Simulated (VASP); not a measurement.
# InAs (F-43m) in VASP: single point with LDA

Aim: the single point of InAs with LDA.

All numbers are computed with VASP 6.6.1; they aren't measurements. Logs are shortened: lines on timing, memory, paths and dates and some standing lists are left out, and cuts for length are marked.

**1. The cell of the first run**

It takes space group F-43m (No. 216, cubic). Conventional cell: a = 6.026 Å, b = 6.026 Å, c = 6.026 Å, α = 90.00°, β = 90.00°, γ = 90.00°. Within 3.4 Å of In (site symmetry -43m) lie 4 As at 2.61 Å. Within 3.4 Å of As (site symmetry -43m) lie 4 In at 2.61 Å.

**2. Single point, LDA**

POSCAR

```
InAs
1.0
    0.0000000000      3.0130178171      3.0130178171
    3.0130178171      0.0000000000      3.0130178171
    3.0130178171      3.0130178171      0.0000000000
In As
1 1
Direct
    0.0000000000      0.0000000000      0.0000000000
    0.2500000000      0.2500000000      0.2500000000
```

INCAR.step1

```
PREC = Accurate ; ENCUT = 400
EDIFF = 1E-6 ; ISMEAR = 0
SIGMA = 0.1 ; LREAL = False
LASPH = True ; NELM = 120
ALGO = Normal ; ISIF = 2
LWAVE = False ; LCHARG = True
GGA = CA ; NBANDS = 16
GGA_COMPAT = False ; NEDOS = 2001
LORBIT = 11
```

KPOINTS.step1

```
regular mesh
0
Gamma
  12 12 12
```

INCAR.step2

```
PREC = Accurate ; ENCUT = 400
EDIFF = 1E-6 ; ISMEAR = -5
SIGMA = 0.1 ; LREAL = False
LASPH = True ; NELM = 120
ALGO = Normal ; ISIF = 2
LWAVE = False ; LCHARG = False
GGA = CA ; LORBIT = 11
NEDOS = 1001 ; ICHARG = 11
GGA_COMPAT = False
```

KPOINTS.step2

```
regular mesh
0
Gamma
  18 18 18
```

Potentials or basis: VASP PAW LDA potentials, release 64 (In_d, As).

The run is started by

```sh
$ cat potpaw_LDA.64/In_d/POTCAR potpaw_LDA.64/As/POTCAR > POTCAR
$ cp INCAR.step1 INCAR
$ cp KPOINTS.step1 KPOINTS
$ mpirun -np 1 vasp_std > vasp.out
$ cp INCAR.step2 INCAR
$ cp KPOINTS.step2 KPOINTS
$ mpirun -np 1 vasp_std > vasp.out
```

OUTCAR:

```text
PREC = Accurate
   ENCUT = 400
   EDIFF = 1E-6
   ISMEAR = -5
   LREAL = False
   LASPH = True
   NELM = 120
   ISIF = 2
   GGA = CA
   LORBIT = 11
   ICHARG = 11

 ion  position               nearest neighbor table
   1  0.000  0.000  0.000-   2 2.61   2 2.61   2 2.61   2 2.61
   2  0.250  0.250  0.250-   1 2.61   1 2.61   1 2.61   1 2.61

  LATTYP: Found a face centered cubic cell.
 ALAT       =     6.0260356342

  Lattice vectors:

 A1 = (   0.0000000000,   3.0130178171,   3.0130178171)
 A2 = (   3.0130178171,   0.0000000000,   3.0130178171)
 A3 = (   3.0130178171,   3.0130178171,   0.0000000000)

Analysis of symmetry for initial positions (statically):
=====================================================================
 Subroutine PRICEL returns:
 Original cell was already a primitive cell.

 Routine SETGRP: Setting up the symmetry group for a
 face centered cubic supercell.

 Subroutine GETGRP returns: Found 24 space group operations
 (whereof 24 operations were pure point group operations)
 out of a pool of 48 trial point group operations.

The static configuration has the point symmetry T_d .

Analysis of symmetry for dynamics (positions and initial velocities):
=====================================================================
 Subroutine PRICEL returns:
 Original cell was already a primitive cell.

 Routine SETGRP: Setting up the symmetry group for a
 face centered cubic supercell.

 Subroutine GETGRP returns: Found 24 space group operations
 (whereof 24 operations were pure point group operations)
 out of a pool of 48 trial point group operations.

The dynamic configuration has the point symmetry T_d .

 Subroutine INISYM returns: Found 24 space group operations
 (whereof 24 operations are pure point group operations),
 and found     1 'primitive' translations

----------------------------------------------------------------------------------------

                                     Primitive cell

  volume of cell :      54.7060

  direct lattice vectors                    reciprocal lattice vectors
     0.000000000  3.013017817  3.013017817    -0.165946579  0.165946579  0.165946579
     3.013017817  0.000000000  3.013017817     0.165946579 -0.165946579  0.165946579
     3.013017817  3.013017817  0.000000000     0.165946579  0.165946579 -0.165946579

  length of vectors
[... 93 lines left out ...]
   TEBEG  =    0.0;   TEEND  =   0.0 temperature during run
   PSTRESS=    0.0 pullay stress
   NELECT =      18.0000    total number of electrons
   NUPDOWN=      -1.0000    fix difference up-down
   EMIN   =  10.00;   EMAX   =-10.00  energy-range for DOS
   EFERMI =   0.00;   METHOD = LEGACY
   ISMEAR =    -5;   SIGMA  =   0.10  broadening in eV -4-tet -1-fermi 0-gaus
   EFERMI_NEDOS =   21; number of points for ismear=-14 and -15
   IALGO  =     38    algorithm
   IMIX   =      4    mixing-type and parameters
     AMIX     =   0.40;   BMIX     =  1.00
     AMIX_MAG =   1.60;   BMIX_MAG =  1.00
  volume/ion in A,a.u.               =      27.35       184.59
  Fermi-wavevector in a.u.,A,eV,Ry     =   1.130197  2.135762 17.379323  1.277344
  Thomas-Fermi vector in A             =   2.266892
   LORBIT       =     11    0 simple, 1 ext, 2 COOP (PROOUT), +10 PAW based schemes
   GGA     = CA    functional components
   LHFCALC =     F    Hartree Fock is set to
   AEXX    =    0.0000 exact exchange contribution
   IVDW    =     0    specifies the selected vdW correction
   LEPSILON=     F    determine dielectric tensor
   LRPA    =     F    only Hartree local field effects (RPA)
 non-spin polarized calculation
 Fermi weights with tetrahedron method with Bloechl corrections
  energy-cutoff  :      400.00
  volume of cell :       54.71
 maximum number of plane-waves:      1018

 number of electron      18.0000015 magnetization

 Free energy of the ion-electron system (eV)
  ---------------------------------------------------
  ext. energy  EPLUGINS =         0.00000000
  ---------------------------------------------------
  free energy    TOTEN  =        -9.03116546 eV

  energy without entropy =       -9.03116546  energy(sigma->0) =       -9.03116546

 E-fermi :   4.4452     XC(G=0):  -9.4570

 val. band max:        4.4438425244   @ k =   0.0000   0.0000   0.0000
 cond. band min:       4.4438429416   @ k =   0.0000   0.0000   0.0000
 fundamental gap:      0.0000004173
 Fermi energy:         4.4451999224

 k-point     1 :       0.0000    0.0000    0.0000
  band No.  band energies     occupation
      1      -9.9345      2.00000
      2      -9.9345      2.00000
      3      -9.9345      2.00000
      4      -9.7990      2.00000
      5      -9.7990      2.00000
      6      -7.5378      2.00000
      7       4.1033      2.00000
      8       4.4438      2.00000
      9       4.4438      2.00000
     10       4.4438      0.00001
     11       8.2730      0.00000
     12       8.2730      0.00000
     13       8.2730      0.00000
[... 354 lines left out ...]
  band No.  band energies     occupation
      1     -10.0050      2.00000
      2      -9.9162      2.00000
      3      -9.9129      2.00000
      4      -9.8007      2.00000
      5      -9.7960      2.00000
      6      -6.9327      2.00000
      7       0.7620      2.00000
      8       3.5063      2.00000
      9       3.9898      2.00000
     10       5.8317      0.00000
     11       8.8744      0.00000
     12       8.9033      0.00000
     13       9.5399      0.00000

 [... further k-points ...]
[... 5 lines left out ...]
  --------------------------------------------------------------------------------------
  -------------------------------------------------------------------------------------
  Total        0.0503522      0.0503522      0.0503522      0.0000000      0.0000000     -0.0000000
  in kB        1.4746670      1.4746670      1.4746670      0.0000000      0.0000000     -0.0000000
  external PRESSURE =       1.4746670 kB  Pullay stress =       0.0000000 kB

 VOLUME and BASIS-vectors are now :
 -----------------------------------------------------------------------------
  energy-cutoff  :      400.00
  volume of cell :       54.71
      direct lattice vectors                 reciprocal lattice vectors
     0.000000000  3.013017817  3.013017817    -0.165946579  0.165946579  0.165946579
     3.013017817  0.000000000  3.013017817     0.165946579 -0.165946579  0.165946579
     3.013017817  3.013017817  0.000000000     0.165946579  0.165946579 -0.165946579

 POSITION                                       TOTAL-FORCE (eV/Angst)
 -----------------------------------------------------------------------------------
      0.00000      0.00000      0.00000         0.000000      0.000000     -0.000000
      1.50651      1.50651      1.50651        -0.000000     -0.000000      0.000000
 -----------------------------------------------------------------------------------
    total drift:                               -0.000000     -0.000000     -0.000000

  FREE ENERGIE OF THE ION-ELECTRON SYSTEM (eV)
  ---------------------------------------------------
  free  energy   TOTEN  =        -9.0311654587 eV

  energy  without entropy=       -9.0311654587  energy(sigma->0) =       -9.03116546

 total charge

# of ion       s       p       d       tot
------------------------------------------
    1        0.865   0.754   9.886  11.505
    2        1.229   1.571   0.023   2.822
--------------------------------------------------
tot          2.093   2.325   9.909  14.327
```

OUTCAR.step1:

```text
PREC = Accurate
   ENCUT = 400
   EDIFF = 1E-6
   ISMEAR = 0
   LREAL = False
   LASPH = True
[... 681 lines left out ...]
    total drift:                               -0.000000     -0.000000     -0.000000

  FREE ENERGIE OF THE ION-ELECTRON SYSTEM (eV)
  ---------------------------------------------------
  free  energy   TOTEN  =        -9.0297322616 eV

  energy  without entropy=       -9.0295831506  energy(sigma->0) =       -9.02965771

 total charge

# of ion       s       p       d       tot
------------------------------------------
    1        0.865   0.754   9.886  11.505
    2        1.229   1.571   0.023   2.822
--------------------------------------------------
tot          2.093   2.325   9.909  14.327
```

OSZICAR.step1:

```text
N       E                     dE             d eps       ncg     rms          rms(c)
DAV:   1     0.103411434817E+03    0.10341E+03   -0.72109E+03  2312   0.102E+03
DAV:   2    -0.251199731710E+01   -0.10592E+03   -0.10156E+03  2528   0.263E+02
DAV:   3    -0.917748870869E+01   -0.66655E+01   -0.66378E+01  3016   0.696E+01
DAV:   4    -0.934041980766E+01   -0.16293E+00   -0.16290E+00  2832   0.124E+01
DAV:   5    -0.934702211249E+01   -0.66023E-02   -0.66022E-02  3368   0.204E+00    0.476E+00
DAV:   6    -0.907256027495E+01    0.27446E+00   -0.36626E-01  3656   0.105E+01    0.263E+00
DAV:   7    -0.903317535211E+01    0.39385E-01   -0.10659E-01  3248   0.293E+00    0.685E-01
DAV:   8    -0.902982287943E+01    0.33525E-02   -0.11793E-02  2880   0.124E+00    0.223E-01
DAV:   9    -0.902970962332E+01    0.11326E-03   -0.77257E-04  2968   0.230E-01    0.137E-01
DAV:  10    -0.902973062429E+01   -0.21001E-04   -0.11118E-04  3416   0.175E-01    0.678E-02
DAV:  11    -0.902973446515E+01   -0.38409E-05   -0.31232E-05  3432   0.105E-01    0.432E-02
DAV:  12    -0.902973222180E+01    0.22434E-05   -0.43542E-06  2928   0.269E-02    0.650E-03
DAV:  13    -0.902973226163E+01   -0.39836E-07   -0.64799E-07  1576   0.473E-03
   1 F= -.90297323E+01 E0= -.90296577E+01  d E =-.149111E-03
```

Run time: 57 s. Hardware: 1 thread of Intel Xeon 8481C, shared host; peak memory 0.22 GiB.

What came out:

- Valence electrons inside the program's atomic spheres: In 11.51; As 2.82

Caveat: spin-orbit coupling is left out, which moves the levels of the heavy elements.
